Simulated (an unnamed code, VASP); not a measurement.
**GaP: VASP beside the unnamed code**

```
Ga P
1.0
     1.86291    1.07555    6.18639
    -1.86291    1.07555    6.18639
     0.00000   -2.15110    6.18639
Ga P
2 2
Direct
  0.43598 0.43598 0.43598
  0.56402 0.56402 0.56402
  0.05804 0.05804 0.05804
  0.94196 0.94196 0.94196
```

Alike in both runs: task single point; functional LDA; k mesh 9 × 9 × 9; occupations gaussian, width 0.05 eV; no spin polarisation.

|  | VASP | unnamed code |
| --- | --- | --- |
| version | VASP 6.6.1 | unnamed code |
| potentials or method | VASP PAW LDA potentials, release 64 (Ga_d, P) | scalar-relativistic, plane waves, PAW |
| plane-wave cutoff (eV) | 520 | 420 |
| valence electrons in the cell | 36 | 36 |

|  | VASP | unnamed code | unnamed code less VASP |
| --- | --- | --- | --- |
| gap on the k mesh at the Fermi level (eV) | 0.68 | 0.67 | -0.007 |
| least direct gap on the mesh (eV) | 1.28 | 1.27 | -0.011 |
| pressure (GPa) | 5.4 | 5.3 | -0.09 |
| traceless stress, the component that is largest in VASP (GPa) | 0.31 | 0.38 | +0.073 |
| rms of the force components (eV/Å) | 0.039 | 0.057 | +0.0182 |

The unnamed code warns that its potentials were made for another functional, while VASP's fit it. LDA's correlation is that of Perdew and Zunger in VASP and of Perdew and Wang (1992) in the unnamed code. Atom by atom the forces differ by 0.019 eV/Å (rms over components).

Run times:

|  | VASP | unnamed code |
| --- | --- | --- |
| wall time | not given | 7.8 s |
| run on | 1 core | 1 thread |
| processor | Intel Xeon 6975P-C (Granite Rapids) | Intel Xeon Platinum 8259CL (Skylake/Cascade Lake) |
| launch command | `mpirun -np 1 vasp_std > vasp.out` | `dft run input.yaml --threads 1 --pin off --max-ram 2048MiB --backend cpu --events-out ev --progress --plain --runs-dir out` |

Each time is that of a single run on a shared host, so it is rough. A time includes anything else that the run computed. The unnamed code was a development build. These times show the scale of the cost.
